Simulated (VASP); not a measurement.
Runs of VASP 6.6.1 on BaHfO3. The structure is that of space group P4/mmm (No. 123), or close to it. The cells are those of the table. 

```csv
cell,gap on the mesh (eV),pressure (GPa),largest force (eV/Å)
"a = 4.482, b = 4.482, c = 4.170 Å, 5 atoms",2.88,(a),0.02
"a = 3.700, b = 3.700, c = 4.170 Å, 5 atoms",2.81,67.4,0.13
"a = 4.639, b = 4.639, c = 4.170 Å, 5 atoms",2.66,(b),0.01
"a = 4.795, b = 4.795, c = 4.170 Å, 5 atoms",2.47,-26.2,0.01
"a = 3.544, b = 3.544, c = 4.170 Å, 5 atoms",1.94,120.2,0.25
"a = 3.857, b = 3.857, c = 4.170 Å, 5 atoms",3.29,32.3,0.07
```

Alike in all rows: task single point; level LDA; potentials or basis VASP PAW LDA potentials, release 64 (Ba_sv, Hf_pv, O); no spin polarisation; k mesh 6 × 6 × 6; cutoff (eV) 520; smearing gaussian 0.05 eV.

**Question.** Fill in the values left out.

**Answer.** (a) -21.3; (b) -24.6.

Caveats: spin-orbit coupling is left out, which moves the levels of the heavy elements; the stress differs along the axes, from -25 to -15 GPa (at least some runs); the stress differs along the axes, from 21 to 91 GPa (at least some runs); the stress differs along the axes, from -28 to -17 GPa (at least some runs); the stress differs along the axes, from -30 to -18 GPa (at least some runs); the stress differs along the axes, from 36 to 162 GPa (at least some runs); the stress differs along the axes, from 10 to 44 GPa (at least some runs).

A k mesh can miss the band edges, and the runs leave out spin-orbit coupling on Ba, Hf.

Time and hardware: 6 timed runs behind this (LDA single point; inputs of 5 atoms) took 26 to 49 s of wall time each (median 35 s), on one MPI rank of Intel Xeon Platinum 8488C (Sapphire Rapids). Launch command: `mpirun -np 1 vasp_std > vasp.out`. The hosts were shared with other jobs, which can slow a run.
